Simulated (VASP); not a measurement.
# PbS (Fm-3m) in VASP: further runs

Runs on PbS. Level: PBE+D4. Tasks: single point.

Everything below comes from runs of VASP 6.6.1. Logs are shortened: lines on timing, memory, paths and dates and some standing lists are left out, and cuts for length are marked.

### Step 1. The cell of the first run

The structure is cubic, space group Fm-3m (No. 225). Conventional cell: a = 5.920 Å, b = 5.920 Å, c = 5.920 Å, α = 90.00°, β = 90.00°, γ = 90.00°. Pb (site symmetry m-3m) has 6 S at 2.96 Å within 3.9 Å. Within 3.9 Å of S (site symmetry m-3m) lie 6 Pb at 2.96 Å.

### Step 2. Single point, PBE+D4

INCAR reads:

```
SYSTEM = PbS
  PREC = Accurate
  ENCUT = 500
  EDIFF = 1E-6
  ISMEAR = 0
  SIGMA = 0.1
  LREAL = .False.
  LASPH = .True.
  NELM = 120
  ALGO = Normal
  ISIF = 2
  LWAVE = .False.
  LCHARG = .False.
  GGA = PE
  IVDW = 13
  NBANDS = 17
  GGA_COMPAT = .False.
```

KPOINTS reads:

```
Automatic mesh
0
Gamma
  6 6 6
  0 0 0
```

POSCAR reads:

```
PbS
1.0
    0.0000000000      2.9600000000      2.9600000000
    2.9600000000      0.0000000000      2.9600000000
    2.9600000000      2.9600000000      0.0000000000
Pb S
1 1
Direct
    0.0000000000      0.0000000000      0.0000000000
    0.5000000000      0.5000000000      0.5000000000
```

Potentials or basis: VASP PAW PBE potentials, release 64 (Pb_d, S).

Launch:

```sh
$ cat potpaw_PBE.64/Pb_d/POTCAR potpaw_PBE.64/S/POTCAR > POTCAR
$ mpirun -np 1 vasp_std > vasp.out
```

OUTCAR:

```text
SYSTEM = PbS
   PREC = Accurate
   ENCUT = 500
   EDIFF = 1E-6
   ISMEAR = 0
   LREAL = .False.
   LASPH = .True.
   NELM = 120
   ISIF = 2
   GGA = PE
   IVDW = 13

 ion  position               nearest neighbor table
   1  0.000  0.000  0.000-   2 2.96   2 2.96   2 2.96   2 2.96   2 2.96   2 2.96
   2  0.500  0.500  0.500-   1 2.96   1 2.96   1 2.96   1 2.96   1 2.96   1 2.96

  LATTYP: Found a face centered cubic cell.
 ALAT       =     5.9200000000

  Lattice vectors:

 A1 = (   0.0000000000,   2.9600000000,   2.9600000000)
 A2 = (   2.9600000000,   0.0000000000,   2.9600000000)
 A3 = (   2.9600000000,   2.9600000000,   0.0000000000)

Analysis of symmetry for initial positions (statically):
=====================================================================
 Subroutine PRICEL returns:
 Original cell was already a primitive cell.

 Routine SETGRP: Setting up the symmetry group for a
 face centered cubic supercell.

 Subroutine GETGRP returns: Found 48 space group operations
 (whereof 48 operations were pure point group operations)
 out of a pool of 48 trial point group operations.

The static configuration has the point symmetry O_h .

Analysis of symmetry for dynamics (positions and initial velocities):
=====================================================================
 Subroutine PRICEL returns:
 Original cell was already a primitive cell.

 Routine SETGRP: Setting up the symmetry group for a
 face centered cubic supercell.

 Subroutine GETGRP returns: Found 48 space group operations
 (whereof 48 operations were pure point group operations)
 out of a pool of 48 trial point group operations.

The dynamic configuration has the point symmetry O_h .

 Subroutine INISYM returns: Found 48 space group operations
 (whereof 48 operations are pure point group operations),
 and found     1 'primitive' translations

----------------------------------------------------------------------------------------

                                     Primitive cell

  volume of cell :      51.8687

  direct lattice vectors                    reciprocal lattice vectors
     0.000000000  2.960000000  2.960000000    -0.168918919  0.168918919  0.168918919
     2.960000000  0.000000000  2.960000000     0.168918919 -0.168918919  0.168918919
     2.960000000  2.960000000  0.000000000     0.168918919  0.168918919 -0.168918919

  length of vectors
     4.186072145  4.186072145  4.186072145     0.292576150  0.292576150  0.292576150

  position of ions in fractional coordinates (direct lattice)
     0.000000000  0.000000000  0.000000000
     0.500000000  0.500000000  0.500000000

  ion indices of the primitive-cell ions
   primitive index   ion index
                 1           1
                 2           2

----------------------------------------------------------------------------------------

 KPOINTS: Automatic mesh

Automatic generation of k-mesh.
 Grid dimensions read from file:
 generate k-points for:    6    6    6

 Generating k-lattice:

  Cartesian coordinates                     Fractional coordinates (reciprocal lattice)
    -0.028153153  0.028153153  0.028153153     0.166666667  0.000000000  0.000000000
     0.028153153 -0.028153153  0.028153153     0.000000000  0.166666667  0.000000000
     0.028153153  0.028153153 -0.028153153     0.000000000  0.000000000  0.166666667

  Length of vectors
     0.048762692  0.048762692  0.048762692

  Shift w.r.t. Gamma in fractional coordinates (k-lattice)
     0.000000000  0.000000000  0.000000000

 Subroutine IBZKPT returns following result:
 ===========================================

 Found     16 irreducible k-points:

 Following reciprocal coordinates:
            Coordinates               Weight
  0.000000  0.000000  0.000000      1.000000
  0.166667  0.000000  0.000000      8.000000
  0.333333  0.000000  0.000000      8.000000
  0.500000  0.000000  0.000000      4.000000
  0.166667  0.166667  0.000000      6.000000
  0.333333  0.166667  0.000000     24.000000
[... 8 lines left out ...]
 -0.333333  0.333333  0.166667     24.000000
 -0.333333  0.500000  0.166667     12.000000
   k-points           NKPTS =     16   k-points in BZ     NKDIM =     16   number of bands    NBANDS=     17
   number of dos      NEDOS =    301   number of ions     NIONS =      2
   total plane-waves  NPLWV =  32768
   dimension x,y,z NGX =    32 NGY =   32 NGZ =   32
   dimension x,y,z NGXF=    64 NGYF=   64 NGZF=   64
   ions per type =               1   1
   NGX,Y,Z   is equivalent  to a cutoff of  12.71, 12.71, 12.71 a.u.
   NGXF,Y,Z  is equivalent  to a cutoff of  25.42, 25.42, 25.42 a.u.
 SYSTEM =  PbS
   PREC   = accura    normal or accurate (medium, high low for compatibility)
   ISTART =      0    job   : 0-new  1-cont  2-samecut
   ICHARG =      2    charge: 1-file 2-atom 10-const
   ISPIN  =      1    spin polarized calculation?
   LNONCOLLINEAR =      F non collinear calculations
   LSORBIT =      F    spin-orbit coupling
   LASPH  =      T    aspherical Exc in radial PAW
   ENCUT  =  500.0 eV  36.75 Ry    6.06 a.u.   7.63  7.63  7.63*2*pi/ulx,y,z
   NELM   =    120;   NELMIN=  2; NELMDL= -5     # of ELM steps
   EDIFF  = 0.1E-05   stopping-criterion for ELM
   LREAL  =      F    real-space projection
   EDIFFG = 0.1E-04   stopping-criterion for IOM
   NSW    =      0    number of steps for IOM
   IBRION =     -1    ionic relax: 0-MD 1-quasi-New 2-CG
   NFREE  =      0    steps in history (QN), initial steepest desc. (CG)
   ISIF   =      2    stress and relaxation
   ISYM   =      2    0-nonsym 1-usesym 2-fastsym
   POTIM  = 0.5000    time-step for ionic-motion
   TEBEG  =    0.0;   TEEND  =   0.0 temperature during run
   PSTRESS=    0.0 pullay stress
   NELECT =      20.0000    total number of electrons
   NUPDOWN=      -1.0000    fix difference up-down
   EMIN   =  10.00;   EMAX   =-10.00  energy-range for DOS
   EFERMI =   0.00;   METHOD = LEGACY
   ISMEAR =     0;   SIGMA  =   0.10  broadening in eV -4-tet -1-fermi 0-gaus
   EFERMI_NEDOS =   21; number of points for ismear=-14 and -15
   IALGO  =     38    algorithm
   IMIX   =      4    mixing-type and parameters
     AMIX     =   0.40;   BMIX     =  1.00
     AMIX_MAG =   1.60;   BMIX_MAG =  1.00
  volume/ion in A,a.u.               =      25.93       175.01
  Fermi-wavevector in a.u.,A,eV,Ry     =   1.191561  2.251725 19.317807  1.419819
  Thomas-Fermi vector in A             =   2.327620
   LORBIT       =      0    0 simple, 1 ext, 2 COOP (PROOUT), +10 PAW based schemes
   GGA     = PE    functional components
   LHFCALC =     F    Hartree Fock is set to
   AEXX    =    0.0000 exact exchange contribution
   IVDW    =    13    specifies the selected vdW correction
   LEPSILON=     F    determine dielectric tensor
   LRPA    =     F    only Hartree local field effects (RPA)
 non-spin polarized calculation
 Gauss-broadening in eV      SIGMA  =   0.10
  energy-cutoff  :      500.00
  volume of cell :       51.87
 maximum number of plane-waves:      1363
 NGX is ok and might be reduce to    32

 number of electron      19.9999997 magnetization

 Free energy of the ion-electron system (eV)
  ---------------------------------------------------
  ext. energy  EPLUGINS =         0.00000000
  ---------------------------------------------------
  free energy    TOTEN  =        -8.75299455 eV

  energy without entropy =       -8.75288530  energy(sigma->0) =       -8.75293993

 E-fermi :   6.0764     XC(G=0):  -9.7107

 val. band max:        5.9046405856   @ k =   0.5000   0.0000   0.0000
 cond. band min:       6.2482158940   @ k =   0.5000   0.0000   0.0000
 fundamental gap:      0.3435753085
 Fermi energy:         6.0764282435

 k-point     1 :       0.0000    0.0000    0.0000
  band No.  band energies     occupation
      1     -10.9335      2.00000
      2     -10.9335      2.00000
      3     -10.9335      2.00000
      4     -10.9173      2.00000
      5     -10.9173      2.00000
      6      -7.7534      2.00000
[... 9 lines left out ...]
     16      12.6139      0.00000
     17      14.5385      0.00000

 k-point     2 :       0.1667    0.0000    0.0000
  band No.  band energies     occupation
      1     -10.9323      2.00000
      2     -10.9312      2.00000
      3     -10.9312      2.00000
      4     -10.9157      2.00000
      5     -10.9157      2.00000
      6      -7.5178      2.00000
[... 9 lines left out ...]
     16      13.2234      0.00000
     17      16.4099      0.00000

 k-point     3 :       0.3333    0.0000    0.0000
  band No.  band energies     occupation
      1     -10.9444      2.00000
      2     -10.9444      2.00000
      3     -10.9308      2.00000
      4     -10.8948      2.00000
      5     -10.8948      2.00000
      6      -6.9196      2.00000
[... 9 lines left out ...]
     16      14.6297      0.00000
     17      18.1867      0.00000

 k-point     4 :       0.5000    0.0000    0.0000
  band No.  band energies     occupation
      1     -10.9519      2.00000
      2     -10.9519      2.00000
      3     -10.9304      2.00000
      4     -10.8834      2.00000
      5     -10.8834      2.00000
      6      -6.4985      2.00000
[... 9 lines left out ...]
     16      16.0105      0.00000
     17      16.4574      0.00000
[... 183 lines left out ...]
      1     -10.9987      2.00000
      2     -10.9344      2.00000
      3     -10.9226      2.00000
      4     -10.8918      2.00000
      5     -10.8879      2.00000
      6      -6.4464      2.00000
[... 9 lines left out ...]
     16      16.5290      0.00000
     17      16.8682      0.00000

 k-point    15 :      -0.3333    0.3333    0.1667
  band No.  band energies     occupation
      1     -11.0099      2.00000
      2     -10.9280      2.00000
      3     -10.9126      2.00000
      4     -10.9107      2.00000
      5     -10.8784      2.00000
      6      -6.1453      2.00000
[... 9 lines left out ...]
     16      17.2949      0.00000
     17      17.6944      0.00000

 k-point    16 :      -0.3333    0.5000    0.1667
  band No.  band energies     occupation
      1     -11.0444      2.00000
      2     -10.9384      2.00000
      3     -10.9080      2.00000
      4     -10.8942      2.00000
      5     -10.8710      2.00000
      6      -6.0277      2.00000
[... 9 lines left out ...]
     16      17.7585      0.00000
     17      18.1471      0.00000

------------------------ aborting loop because EDIFF is reached ----------------------------------------

  DFT-D4 for vdW energy calculation

  Edisp (eV):   -0.76090

  FORCE on cell =-STRESS in cart. coord.  units (eV):
  Direction    XX          YY          ZZ          XY          YZ          ZX
  --------------------------------------------------------------------------------------
  -------------------------------------------------------------------------------------
  Total       0.11762     0.11762     0.11762    -0.00000     0.00000    -0.00000
  in kB       3.63322     3.63322     3.63322    -0.00000     0.00000    -0.00000
  external pressure =        3.63 kB  Pullay stress =        0.00 kB

 VOLUME and BASIS-vectors are now :
 -----------------------------------------------------------------------------
  energy-cutoff  :      500.00
  volume of cell :       51.87
      direct lattice vectors                 reciprocal lattice vectors
     0.000000000  2.960000000  2.960000000    -0.168918919  0.168918919  0.168918919
     2.960000000  0.000000000  2.960000000     0.168918919 -0.168918919  0.168918919
     2.960000000  2.960000000  0.000000000     0.168918919  0.168918919 -0.168918919

 POSITION                                       TOTAL-FORCE (eV/Angst)
 -----------------------------------------------------------------------------------
      0.00000      0.00000      0.00000        -0.000000      0.000000     -0.000000
      2.96000      2.96000      2.96000         0.000000     -0.000000      0.000000
 -----------------------------------------------------------------------------------
    total drift:                                0.000000     -0.000000     -0.000000

  FREE ENERGIE OF THE ION-ELECTRON SYSTEM (eV)
  ---------------------------------------------------
  free  energy   TOTEN  =        -9.5138912348 eV

  energy  without entropy=       -9.5137819864  energy(sigma->0) =       -9.51383661
```

It took 11 s on 1 thread of Intel Xeon 8481C, shared host; peak memory 0.18 GiB.

What came out:

```
Free energy                : -9.5139 eV
Pressure                   : 0.4 GPa
Band gap on the k mesh     : 0.34 eV
Dispersion energy per atom : -0.380 eV
```

Levels at points of the mesh, in eV from the valence-band top:
| k point | band 7 | band 8 | band 9 | band 10 | band 11 | band 12 | band 13 | band 14 |
| --- | --- | --- | --- | --- | --- | --- | --- | --- |
| (0.00, 0.00, 0.00) | -6.03 | -2.21 | -2.21 | -2.21 | 5.23 | 5.23 | 5.23 | 6.71 |
| (0.50, 0.00, 0.00) | -8.89 | -1.81 | -1.81 | 0.00 | 0.34 | 1.94 | 1.94 | 8.66 |
| (0.50, 0.50, 0.00) | -7.22 | -5.25 | -3.49 | -3.49 | 3.83 | 5.59 | 5.70 | 5.70 |

Caveat: spin-orbit coupling is left out, which moves the levels of the heavy elements.

### Step 3. Single point, PBE+D4

This run uses another cell than the first one, of 26.16 Å³/atom.

INCAR reads:

```
SYSTEM = PbS
PREC = Accurate
ENCUT = 500
EDIFF = 1E-6
ISMEAR = 0
SIGMA = 0.02
LREAL = .False.
LASPH = .True.
NELM = 120
ALGO = Normal
ISIF = 2
LWAVE = .False.
LCHARG = .False.
GGA = PE
IVDW = 13
NBANDS = 17
GGA_COMPAT = .False.
```

KPOINTS reads:

```
regular mesh
0
Gamma
  10 10 10
  0 0 0
```

POSCAR reads:

```
PbS
1.0
    0.0000000000      2.9684101019      2.9684101019
    2.9684101019      0.0000000000      2.9684101019
    2.9684101019      2.9684101019      0.0000000000
Pb S
1 1
Direct
    0.0000000000      0.0000000000      0.0000000000
    0.5000000000      0.5000000000      0.5000000000
```

Potentials or basis: VASP PAW PBE potentials, release 64 (Pb_d, S).

Launch:

```sh
$ cat potpaw_PBE.64/Pb_d/POTCAR potpaw_PBE.64/S/POTCAR > POTCAR
$ mpirun -np 1 vasp_std > vasp.out
```

OUTCAR:

```text
SYSTEM = PbS
   PREC = Accurate
   ENCUT = 500
   EDIFF = 1E-6
   ISMEAR = 0
   LREAL = .False.
   LASPH = .True.
   NELM = 120
   ISIF = 2
   GGA = PE
   IVDW = 13

 ion  position               nearest neighbor table
   1  0.000  0.000  0.000-   2 2.97   2 2.97   2 2.97   2 2.97   2 2.97   2 2.97
   2  0.500  0.500  0.500-   1 2.97   1 2.97   1 2.97   1 2.97   1 2.97   1 2.97

  LATTYP: Found a face centered cubic cell.
 ALAT       =     5.9368202038

  Lattice vectors:

 A1 = (   0.0000000000,   2.9684101019,   2.9684101019)
 A2 = (   2.9684101019,   0.0000000000,   2.9684101019)
 A3 = (   2.9684101019,   2.9684101019,   0.0000000000)

Analysis of symmetry for initial positions (statically):
=====================================================================
 Subroutine PRICEL returns:
 Original cell was already a primitive cell.

 Routine SETGRP: Setting up the symmetry group for a
 face centered cubic supercell.

 Subroutine GETGRP returns: Found 48 space group operations
 (whereof 48 operations were pure point group operations)
 out of a pool of 48 trial point group operations.

The static configuration has the point symmetry O_h .

Analysis of symmetry for dynamics (positions and initial velocities):
[... 161 lines left out ...]
 val. band max:        5.7851581885   @ k =   0.5000   0.0000   0.0000
 cond. band min:       6.1587999326   @ k =   0.5000   0.0000   0.0000
 fundamental gap:      0.3736417441
 Fermi energy:         5.9030017579

 k-point     1 :       0.0000    0.0000    0.0000
  band No.  band energies     occupation
      1     -11.0329      2.00000
      2     -11.0329      2.00000
      3     -11.0329      2.00000
      4     -11.0163      2.00000
      5     -11.0163      2.00000
      6      -7.7854      2.00000
[... 457 lines left out ...]
      4     -10.9877      2.00000
      5     -10.9828      2.00000
      6      -6.5427      2.00000
[... 9 lines left out ...]
     16      16.8152      0.00000
     17      17.4058      0.00000

 [... further k-points ...]

------------------------ aborting loop because EDIFF is reached ----------------------------------------

  DFT-D4 for vdW energy calculation

  Edisp (eV):   -0.75509

  FORCE on cell =-STRESS in cart. coord.  units (eV):
  Direction    XX          YY          ZZ          XY          YZ          ZX
  --------------------------------------------------------------------------------------
  -------------------------------------------------------------------------------------
  Total      -0.03056    -0.03056    -0.03056    -0.00000    -0.00000     0.00000
  in kB      -0.93589    -0.93589    -0.93589    -0.00000    -0.00000     0.00000
  external pressure =       -0.94 kB  Pullay stress =        0.00 kB

 VOLUME and BASIS-vectors are now :
 -----------------------------------------------------------------------------
  energy-cutoff  :      500.00
  volume of cell :       52.31
      direct lattice vectors                 reciprocal lattice vectors
     0.000000000  2.968410102  2.968410102    -0.168440338  0.168440338  0.168440338
     2.968410102  0.000000000  2.968410102     0.168440338 -0.168440338  0.168440338
     2.968410102  2.968410102  0.000000000     0.168440338  0.168440338 -0.168440338

 POSITION                                       TOTAL-FORCE (eV/Angst)
 -----------------------------------------------------------------------------------
      0.00000      0.00000      0.00000         0.000000      0.000000     -0.000000
      2.96841      2.96841      2.96841         0.000000      0.000000      0.000000
 -----------------------------------------------------------------------------------
    total drift:                                0.000000     -0.000000     -0.000000

  FREE ENERGIE OF THE ION-ELECTRON SYSTEM (eV)
  ---------------------------------------------------
  free  energy   TOTEN  =        -9.5124924162 eV

  energy  without entropy=       -9.5124924162  energy(sigma->0) =       -9.51249242
```

OSZICAR:

```text
N       E                     dE             d eps       ncg     rms          rms(c)
DAV:   1     0.160849555053E+03    0.16085E+03   -0.94606E+03  1606   0.119E+03
DAV:   2     0.303427041928E+01   -0.15782E+03   -0.15199E+03  1698   0.312E+02
DAV:   3    -0.893504264711E+01   -0.11969E+02   -0.11890E+02  2111   0.915E+01
DAV:   4    -0.923272747279E+01   -0.29768E+00   -0.29745E+00  2111   0.157E+01
DAV:   5    -0.924268253097E+01   -0.99551E-02   -0.99543E-02  2264   0.279E+00    0.462E+00
DAV:   6    -0.875340949369E+01    0.48927E+00   -0.13790E+00  2516   0.799E+00    0.324E+00
DAV:   7    -0.875402680718E+01   -0.61731E-03   -0.14526E-01  1956   0.190E+00    0.186E+00
DAV:   8    -0.875770143576E+01   -0.36746E-02   -0.16368E-02  1872   0.138E+00    0.251E-01
DAV:   9    -0.875721144486E+01    0.48999E-03   -0.33304E-03  2515   0.507E-01    0.881E-02
DAV:  10    -0.875739631146E+01   -0.18487E-03   -0.37056E-04  1840   0.117E-01    0.552E-02
DAV:  11    -0.875740489522E+01   -0.85838E-05   -0.64084E-05  2190   0.864E-02    0.180E-02
DAV:  12    -0.875740578404E+01   -0.88882E-06   -0.43707E-06  2085   0.202E-02
   1 F= -.95124924E+01 E0= -.95124924E+01  d E =-.377381E-19
```

stdout:

```text
POSCAR found type information on POSCAR PbS
 POSCAR found :  2 types and       2 ions
 scaLAPACK will be used
 LDA part: xc-table for (Slater+PW92), standard interpolation
 POSCAR, INCAR and KPOINTS ok, starting setup
 FFT: planning ... GRIDC
 FFT: planning ... GRID_SOFT
 FFT: planning ... GRID
 WAVECAR not read
 entering main loop
```

It took 27 s on 1 thread of Intel Xeon 8481C, shared host; peak memory 0.19 GiB.

Results:

```
Free energy                : -9.5125 eV
Pressure                   : -0.1 GPa
Band gap on the k mesh     : 0.37 eV
Dispersion energy per atom : -0.378 eV
```

Caveat: spin-orbit coupling is left out, which moves the levels of the heavy elements. A k mesh can miss the band edges.
